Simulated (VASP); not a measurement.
Set up this calculation in VASP 6.6.1, as the native input.

- Task: single point
- Functional: PBEsol
- Potentials or basis: VASP PAW PBE potentials, release 64 (Zr_sv)
- Cutoff: 520 eV
- k mesh: 18 × 18 × 10
- Occupations: gaussian, width 0.15 eV
- Spin: no spin polarisation
- Dipole correction: no
- Further INCAR settings: ALGO = Fast; EDIFF = 1e-06; NBANDS = 19

The structure of Zr lies in POSCAR:

```
Zr
1.0
    3.2319982225      0.0000000000      0.0000000000
   -1.6159991112      2.9109522683      0.0000000000
    0.0000000000      0.0000000000      5.1470000000
Zr
2
Direct
    0.3333333333      0.6666666667      0.2500000000
    0.6666666667      0.3333333333      0.7500000000
```

This cell differs from its parent crystal: strain +0.0400 x Voigt [0, 1, 0, 0, 0, 0].

These files were run (other wordings do the same):

INCAR

```
ALGO     = Fast           # electronic algorithm
EDIFF    = 1E-6           # SCF threshold, eV
ENCUT    = 520            # plane-wave cutoff, eV
GGA      = PS             # functional
ISIF     = 2              # what is computed and relaxed
ISMEAR   = 0              # smearing method
LASPH    = T              # aspherical terms in the spheres
LCHARG   = F              # write CHGCAR
LREAL    = F              # projectors in reciprocal space
LWAVE    = F              # write WAVECAR
NBANDS   = 19             # bands
NELM     = 60             # most SCF steps
PREC     = Accurate       # precision mode
SIGMA    = 0.15           # smearing width, eV
```

KPOINTS

```
k-points
0
Gamma
  18 18 10
```

Potentials or basis: VASP PAW PBE potentials, release 64 (Zr_sv).

Launch:

```console
$ cat potpaw_PBE.64/Zr_sv/POTCAR > POTCAR
$ mpirun -np 1 vasp_std > vasp.out
```

It gave:

| Property | Result |
| --- | --- |
| Pressure | -6.4 GPa |
| Largest force | 0.063 eV/Å |
| Band gap on the k mesh | zero (bands 12 and 13 overlap by 1.41 eV) |

Caveat: the cell differs from its parent crystal (strain +0.0400 x Voigt [0, 1, 0, 0, 0, 0]); the cell stands under tension; the PAW data sets were made with another functional, which shifts forces and pressure a little.

Wall time 26 min on 1 thread of Intel Xeon 8259CL, on a shared host, peak memory 0.46 GiB.
